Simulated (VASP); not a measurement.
# SrBrCl in VASP: further runs

SrBrCl is run at these levels: PBE+D3(BJ); tasks: single point.

Program: VASP 6.6.1. These are calculated values, not measurements. Logs are shortened: lines on timing, memory, paths and dates and some standing lists are left out, and cuts for length are marked.

## Step 1: The cell of the first run

The cell holds a slab with vacuum, 6 atoms: a = 4.240 Å, b = 4.240 Å, c = 24.431 Å, α = 90.00°, β = 90.00°, γ = 120.00°.

## Step 2: Single point, PBE+D3(BJ) (layers slid over each other)

File INCAR:

```
PREC = Accurate
ENCUT = 400
EDIFF = 1E-6
ISMEAR = 0
SIGMA = 0.05
LREAL = False
LASPH = True
NELM = 120
ALGO = Normal
ISIF = 2
LWAVE = False
LCHARG = True
LDIPOL = True
IDIPOL = 3
DIPOL = 0.5 0.5 0.396
GGA = PE
IVDW = 12
LELF = True
LVHAR = True
LVACPOTAV = True
NBANDS = 33
GGA_COMPAT = False
NELMDL = -8
```

File KPOINTS:

```
Automatic mesh
0
Gamma
  9 9 1
```

File POSCAR:

```
SrBrCl
1.0
    4.2396163994      0.0000000000      0.0000000000
   -2.1198081997      3.6716155041      0.0000000000
    0.0000000000      0.0000000000     24.4307857588
Sr Cl Br
2 2 2
Direct
    0.0000000000      0.0000000000      0.2599750270
    0.2222222222      0.4444444444      0.5316812852
    0.3333333333      0.6666666667      0.3260391605
    0.5555555556      1.1111111111      0.4656171517
    0.3333333333      0.6666666667      0.1841938300
    0.5555555556      1.1111111111      0.6074624822
```

Potentials or basis: VASP PAW PBE potentials, release 64 (Sr_sv, Cl, Br).

Launch:

```sh
$ cat potpaw_PBE.64/Sr_sv/POTCAR potpaw_PBE.64/Cl/POTCAR potpaw_PBE.64/Br/POTCAR > POTCAR
$ mpirun -np 1 vasp_std > vasp.out
```

OUTCAR:

```text
PREC = Accurate
   ENCUT = 400
   EDIFF = 1E-6
   ISMEAR = 0
   LREAL = False
   LASPH = True
   NELM = 120
   ISIF = 2
   GGA = PE
   IVDW = 12
   NELMDL = -8
 IVDW          = 12

 ion  position               nearest neighbor table
   1  0.000  0.000  0.260-   3 2.93   3 2.93   3 2.93   5 3.07   5 3.07   5 3.07
   2  0.222  0.444  0.532-   4 2.93   4 2.93   4 2.93   6 3.07   6 3.07   6 3.07
   3  0.333  0.667  0.326-   1 2.93   1 2.93   1 2.93
   4  0.556  0.111  0.466-   2 2.93   2 2.93   2 2.93
   5  0.333  0.667  0.184-   1 3.07   1 3.07   1 3.07
   6  0.556  0.111  0.607-   2 3.07   2 3.07   2 3.07

  LATTYP: Found a hexagonal cell.
 ALAT       =     4.2396163994
 C/A-ratio  =     5.7624991172

  Lattice vectors:

 A1 = (   4.2396163994,   0.0000000000,   0.0000000000)
 A2 = (  -2.1198081997,   3.6716155041,   0.0000000000)
 A3 = (   0.0000000000,   0.0000000000,  24.4307857588)

Analysis of symmetry for initial positions (statically):
=====================================================================
 Subroutine PRICEL returns:
 Original cell was already a primitive cell.

 Routine SETGRP: Setting up the symmetry group for a
 hexagonal supercell.

 Subroutine GETGRP returns: Found  2 space group operations
 (whereof  2 operations were pure point group operations)
 out of a pool of 24 trial point group operations.

The static configuration has the point symmetry C_1h.

Analysis of symmetry for dynamics (positions and initial velocities):
=====================================================================
 Subroutine PRICEL returns:
 Original cell was already a primitive cell.

 Routine SETGRP: Setting up the symmetry group for a
 hexagonal supercell.

 Subroutine GETGRP returns: Found  2 space group operations
 (whereof  2 operations were pure point group operations)
 out of a pool of 24 trial point group operations.

The dynamic configuration has the point symmetry C_1h.

 Subroutine INISYM returns: Found  2 space group operations
 (whereof  2 operations are pure point group operations),
 and found     1 'primitive' translations

----------------------------------------------------------------------------------------

                                     Primitive cell

  volume of cell :     380.2955

  direct lattice vectors                    reciprocal lattice vectors
     4.239616399  0.000000000  0.000000000     0.235870396  0.136179837  0.000000000
    -2.119808200  3.671615504  0.000000000     0.000000000  0.272359674  0.000000000
     0.000000000  0.000000000 24.430785759     0.000000000  0.000000000  0.040931962

  length of vectors
     4.239616399  4.239616399 24.430785759     0.272359674  0.272359674  0.040931962

  position of ions in fractional coordinates (direct lattice)
     0.000000000  0.000000000  0.259975027
     0.222222222  0.444444444  0.531681285
     0.333333333  0.666666667  0.326039161
     0.555555556  0.111111111  0.465617152
     0.333333333  0.666666667  0.184193830
     0.555555556  0.111111111  0.607462482

  ion indices of the primitive-cell ions
   primitive index   ion index
                 1           1
                 2           2
                 3           3
                 4           4
                 5           5
                 6           6

----------------------------------------------------------------------------------------

 KPOINTS: Automatic mesh

Automatic generation of k-mesh.
 Grid dimensions read from file:
 generate k-points for:    9    9    1

 Generating k-lattice:

  Cartesian coordinates                     Fractional coordinates (reciprocal lattice)
     0.026207822  0.015131093  0.000000000     0.111111111  0.000000000  0.000000000
     0.000000000  0.030262186  0.000000000     0.000000000  0.111111111  0.000000000
     0.000000000  0.000000000  0.040931962     0.000000000  0.000000000  1.000000000

  Length of vectors
     0.030262186  0.030262186  0.040931962

  Shift w.r.t. Gamma in fractional coordinates (k-lattice)
     0.000000000  0.000000000  0.000000000

 Subroutine IBZKPT returns following result:
 ===========================================

 Found     25 irreducible k-points:

 Following reciprocal coordinates:
            Coordinates               Weight
  0.000000  0.000000  0.000000      1.000000
  0.111111 -0.000000  0.000000      4.000000
  0.000000  0.111111  0.000000      2.000000
  0.222222  0.000000  0.000000      4.000000
  0.000000  0.222222  0.000000      2.000000
  0.333333  0.000000  0.000000      4.000000
[... 16 lines left out ...]
 -0.222222 -0.444444  0.000000      4.000000
  0.444444  0.333333  0.000000      4.000000
   k-points           NKPTS =     25   k-points in BZ     NKDIM =     25   number of bands    NBANDS=     33
   number of dos      NEDOS =    301   number of ions     NIONS =      6
   total plane-waves  NPLWV = 125440
   dimension x,y,z NGX =    28 NGY =   28 NGZ =  160
   dimension x,y,z NGXF=    56 NGYF=   56 NGZF=  320
   ions per type =               2   2   2
   NGX,Y,Z   is equivalent  to a cutoff of  10.98, 10.98, 10.89 a.u.
   NGXF,Y,Z  is equivalent  to a cutoff of  21.96, 21.96, 21.78 a.u.
 SYSTEM =  unknown system
   PREC   = accura    normal or accurate (medium, high low for compatibility)
   ISTART =      0    job   : 0-new  1-cont  2-samecut
   ICHARG =      2    charge: 1-file 2-atom 10-const
   ISPIN  =      1    spin polarized calculation?
   LNONCOLLINEAR =      F non collinear calculations
   LSORBIT =      F    spin-orbit coupling
   LASPH  =      T    aspherical Exc in radial PAW
   ENCUT  =  400.0 eV  29.40 Ry    5.42 a.u.   6.91  6.91 39.84*2*pi/ulx,y,z
   NELM   =    120;   NELMIN=  2; NELMDL= -8     # of ELM steps
   EDIFF  = 0.1E-05   stopping-criterion for ELM
   LREAL  =      F    real-space projection
   EDIFFG = 0.1E-04   stopping-criterion for IOM
   NSW    =      0    number of steps for IOM
   IBRION =     -1    ionic relax: 0-MD 1-quasi-New 2-CG
   NFREE  =      0    steps in history (QN), initial steepest desc. (CG)
   ISIF   =      2    stress and relaxation
   ISYM   =      2    0-nonsym 1-usesym 2-fastsym
   POTIM  = 0.5000    time-step for ionic-motion
   TEBEG  =    0.0;   TEEND  =   0.0 temperature during run
   PSTRESS=    0.0 pullay stress
   NELECT =      48.0000    total number of electrons
   NUPDOWN=      -1.0000    fix difference up-down
   EMIN   =  10.00;   EMAX   =-10.00  energy-range for DOS
   EFERMI =   0.00;   METHOD = LEGACY
   ISMEAR =     0;   SIGMA  =   0.05  broadening in eV -4-tet -1-fermi 0-gaus
   EFERMI_NEDOS =   21; number of points for ismear=-14 and -15
   IALGO  =     38    algorithm
   IMIX   =      4    mixing-type and parameters
     AMIX     =   0.40;   BMIX     =  1.00
     AMIX_MAG =   1.60;   BMIX_MAG =  1.00
  volume/ion in A,a.u.               =      63.38       427.73
  Fermi-wavevector in a.u.,A,eV,Ry     =   0.821199  1.551840  9.175321  0.674367
  Thomas-Fermi vector in A             =   1.932315
   LORBIT       =      0    0 simple, 1 ext, 2 COOP (PROOUT), +10 PAW based schemes
   GGA     = PE    functional components
   LHFCALC =     F    Hartree Fock is set to
   AEXX    =    0.0000 exact exchange contribution
   IVDW    =    12    specifies the selected vdW correction
   LEPSILON=     F    determine dielectric tensor
   LRPA    =     F    only Hartree local field effects (RPA)
 non-spin polarized calculation
 Gauss-broadening in eV      SIGMA  =   0.05
  energy-cutoff  :      400.00
  volume of cell :      380.30
 maximum number of plane-waves:      6928
   NGX = 13   NGY = 13   NGZ = 79

 dipolmoment           0.000000      0.000000     -0.000004 electrons x Angstroem

 number of electron      48.0000000 magnetization

 dipolmoment           0.000000      0.000000      0.001359 electrons x Angstroem

 Free energy of the ion-electron system (eV)
  ---------------------------------------------------
  ext. energy  EPLUGINS =         0.00000000
  ---------------------------------------------------
  free energy    TOTEN  =       -23.11077087 eV

  energy without entropy =      -23.11077087  energy(sigma->0) =      -23.11077087

 E-fermi :  -3.6994     XC(G=0):  -4.5349

 val. band max:       -4.0370481139   @ k =  -0.2222   0.1111   0.0000
 cond. band min:       0.4883746420   @ k =   0.0000   0.0000   0.0000
 fundamental gap:      4.5254227559
 Fermi energy:        -3.6994432961

 k-point     1 :       0.0000    0.0000    0.0000
  band No.  band energies     occupation
      1     -37.2754      2.00000
      2     -37.2599      2.00000
      3     -19.4502      2.00000
      4     -19.4341      2.00000
      5     -19.2551      2.00000
      6     -19.2544      2.00000
[... 25 lines left out ...]
     32       2.4182      0.00000
     33       2.6749      0.00000

 k-point     2 :       0.1111   -0.0000    0.0000
  band No.  band energies     occupation
      1     -37.2739      2.00000
      2     -37.2584      2.00000
      3     -19.4318      2.00000
      4     -19.4158      2.00000
      5     -19.3022      2.00000
      6     -19.2863      2.00000
[... 25 lines left out ...]
     32       2.5256      0.00000
     33       2.5963      0.00000
[... 754 lines left out ...]
     32       3.8020      0.00000
     33       3.8808      0.00000

 k-point    24 :       0.4444    0.3333    0.0000
  band No.  band energies     occupation
      1     -37.2617      2.00000
      2     -37.2462      2.00000
      3     -19.5986      2.00000
      4     -19.5827      2.00000
      5     -19.3603      2.00000
      6     -19.3452      2.00000
[... 25 lines left out ...]
     32       3.8041      0.00000
     33       3.8885      0.00000

 [... further k-points ...]

------------------------ aborting loop because EDIFF is reached ----------------------------------------

 Edisp (eV)   -1.01153

 E8    (eV) :    -0.4580

  FORCE on cell =-STRESS in cart. coord.  units (eV):
  Direction    XX          YY          ZZ          XY          YZ          ZX
  --------------------------------------------------------------------------------------
  -------------------------------------------------------------------------------------
  Total      -0.03318     0.02692    -0.23178     0.00000     0.08307     0.00000
  in kB      -0.13978     0.11340    -0.97649     0.00000     0.34997     0.00000
  external pressure =       -0.33 kB  Pullay stress =        0.00 kB

 VOLUME and BASIS-vectors are now :
 -----------------------------------------------------------------------------
  energy-cutoff  :      400.00
  volume of cell :      380.30
      direct lattice vectors                 reciprocal lattice vectors
     4.239616399  0.000000000  0.000000000     0.235870396  0.136179837  0.000000000
    -2.119808200  3.671615504  0.000000000     0.000000000  0.272359674  0.000000000
     0.000000000  0.000000000 24.430785759     0.000000000  0.000000000  0.040931962

 POSITION                                       TOTAL-FORCE (eV/Angst)
 -----------------------------------------------------------------------------------
      0.00000      0.00000      6.35139         0.000000      0.000670      0.028327
      0.00000      1.63183     12.98939         0.000000      0.001017     -0.029880
     -0.00000      2.44774      7.96539        -0.000000     -0.026922      0.032414
      2.11981      0.40796     11.37539         0.000000      0.025501     -0.031086
     -0.00000      2.44774      4.50000         0.000000      0.000639     -0.015779
      2.11981      0.40796     14.84079         0.000000     -0.000905      0.016004
 -----------------------------------------------------------------------------------
    total drift:                               -0.000000      0.000040      0.000488

  FREE ENERGIE OF THE ION-ELECTRON SYSTEM (eV)
  ---------------------------------------------------
  free  energy   TOTEN  =       -24.1223013536 eV

  energy  without entropy=      -24.1223013536  energy(sigma->0) =      -24.12230135

 vacuum level on the upper side and lower side of the slab         3.800         3.784
```

Run time: 15 min. Hardware: 1 thread of Intel Xeon 8259CL, shared host; peak memory 0.47 GiB.

What came out:

```yaml
Free_energy: -24.1223 eV
Largest_force: 0.042 eV/Å
Band_gap_on_the_k_mesh: 4.53 eV (least direct gap 4.54 eV)
Dispersion_energy_per_atom: -0.169 eV
```

Forces on the atoms (eV/Å):
```
Sr   0.000  0.001  0.028
Sr   0.000  0.001 -0.030
Cl   0.000 -0.027  0.032
Cl   0.000  0.026 -0.031
Br   0.000  0.001 -0.016
Br   0.000 -0.001  0.016
```

Caveat: the cell differs from its parent crystal (layers slid over each other).

## Step 3: Single point, PBE+D3(BJ) (layers slid over each other)

File INCAR:

```
SYSTEM = SrBrCl
  PREC = Accurate
  ENCUT = 400
  EDIFF = 1E-6
  ISMEAR = 0
  SIGMA = 0.05
  LREAL = .False.
  LASPH = .True.
  NELM = 120
  ALGO = Normal
  ISIF = 2
  LWAVE = .False.
  LCHARG = .False.
  LDIPOL = .True.
  IDIPOL = 3
  DIPOL = 0.5 0.5 0.396
  GGA = PE
  IVDW = 12
  NBANDS = 33
  GGA_COMPAT = .False.
  NELMDL = -8
```

File KPOINTS:

```
Automatic mesh
0
Gamma
  9 9 1
  0 0 0
```

File POSCAR:

```
SrBrCl
1.0
    4.2396163994      0.0000000000      0.0000000000
   -2.1198081997      3.6716155041      0.0000000000
    0.0000000000      0.0000000000     24.4307857588
Sr Cl Br
2 2 2
Direct
    0.0000000000      0.0000000000      0.2599750270
    0.4444444444      0.8888888889      0.5316812852
    0.3333333333      0.6666666667      0.3260391605
    0.7777777778      1.5555555556      0.4656171517
    0.3333333333      0.6666666667      0.1841938300
    0.7777777778      1.5555555556      0.6074624822
```

Potentials or basis: VASP PAW PBE potentials, release 64 (Sr_sv, Cl, Br).

Launch:

```sh
$ cat potpaw_PBE.64/Sr_sv/POTCAR potpaw_PBE.64/Cl/POTCAR potpaw_PBE.64/Br/POTCAR > POTCAR
$ mpirun -np 1 vasp_std > vasp.out
```

Run time: 12 min. Hardware: 1 thread of Intel Xeon 8259CL, shared host; peak memory 0.47 GiB.

Results (log left out):

| Item | Value |
| --- | --- |
| Free energy | -24.1283 eV |
| Largest force | 0.048 eV/Å |
| Band gap on the k mesh | 4.54 eV (least direct gap 4.56 eV) |
| Dispersion energy per atom | -0.169 eV |

Forces on the atoms (eV/Å):
```
Sr   0.000 -0.001  0.032
Sr   0.000 -0.001 -0.033
Cl   0.000  0.006  0.048
Cl   0.000 -0.004 -0.047
Br   0.000  0.000 -0.015
Br   0.000  0.000  0.015
```

Levels at points of the mesh, in eV from the valence-band top:
```csv
k point,band 22,band 23,band 24,band 25,band 26,band 27
"(0.00, 0.00, 0.00)",-0.10,-0.10,-0.02,4.54,4.84,6.00
```

Caveat: the cell differs from its parent crystal (layers slid over each other).

## Step 4: Single point, PBE+D3(BJ) (layers slid over each other)

File INCAR:

```
SYSTEM = SrBrCl
PREC = Accurate ; ENCUT = 400
EDIFF = 1E-6 ; ISMEAR = 0
SIGMA = 0.05 ; LREAL = .FALSE.
LASPH = .TRUE. ; NELM = 120
ALGO = Normal ; ISIF = 2
LWAVE = .FALSE. ; LCHARG = .TRUE.
LDIPOL = .TRUE. ; IDIPOL = 3
DIPOL = 0.5 0.5 0.396 ; GGA = PE
IVDW = 12 ; LELF = .TRUE.
LVHAR = .TRUE. ; LVACPOTAV = .TRUE.
NBANDS = 33 ; GGA_COMPAT = .FALSE.
NELMDL = -8
```

File KPOINTS:

```
regular mesh
0
G
  9 9 1
  0 0 0
```

File POSCAR:

```
SrBrCl
1.0
    4.2396163994      0.0000000000      0.0000000000
   -2.1198081997      3.6716155041      0.0000000000
    0.0000000000      0.0000000000     24.4307857588
Sr Cl Br
2 2 2
Direct
    0.0000000000      0.0000000000      0.2599750270
    0.1111111111      0.2222222222      0.5316812852
    0.3333333333      0.6666666667      0.3260391605
    0.4444444444      0.8888888889      0.4656171517
    0.3333333333      0.6666666667      0.1841938300
    0.4444444444      0.8888888889      0.6074624822
```

Launch:

```sh
$ cat potpaw_PBE.64/Sr_sv/POTCAR potpaw_PBE.64/Cl/POTCAR potpaw_PBE.64/Br/POTCAR > POTCAR
$ mpirun -np 1 vasp_std > vasp.out
```

Run time: 11 min. Hardware: 1 thread of Intel Xeon 8259CL, shared host; peak memory 0.47 GiB.

It converged, with:

```
Free energy                : -24.0936 eV
Largest force              : 0.060 eV/Å
Band gap on the k mesh     : 4.46 eV (least direct gap 4.48 eV)
Dispersion energy per atom : -0.169 eV
```

Forces in eV/Å, atoms in the order of the input:
```
Sr   0.000  0.000  0.014
Sr   0.000  0.001 -0.014
Cl   0.000 -0.039 -0.045
Cl   0.000  0.038  0.045
Br   0.000  0.001 -0.019
Br   0.000 -0.001  0.019
```

Levels at points of the mesh, in eV from the valence-band top:
```tsv
k point	band 21	band 22	band 23	band 24	band 25	band 26	band 27	band 28
(0.00, 0.00, 0.00)	-0.18	-0.17	-0.17	-0.02	4.46	4.77	5.90	5.99
```

Caveat: the cell differs from its parent crystal (layers slid over each other).

## Step 5: Overview

| cell | gap on the mesh (eV) | largest force (eV/Å) |
| --- | --- | --- |
| as given, atomic positions A | 4.53 | 0.04 |
| as given, atomic positions B | 4.54 | 0.05 |
| as given, atomic positions C | 4.46 | 0.06 |

Alike in all rows: task single point; level PBE+D3(BJ); potentials or basis VASP PAW PBE potentials, release 64 (Sr_sv, Cl, Br); no spin polarisation; k mesh 9 × 9 × 1; cutoff (eV) 400; smearing gaussian 0.05 eV.

Absolute energies hang on the potentials; compare differences alone.
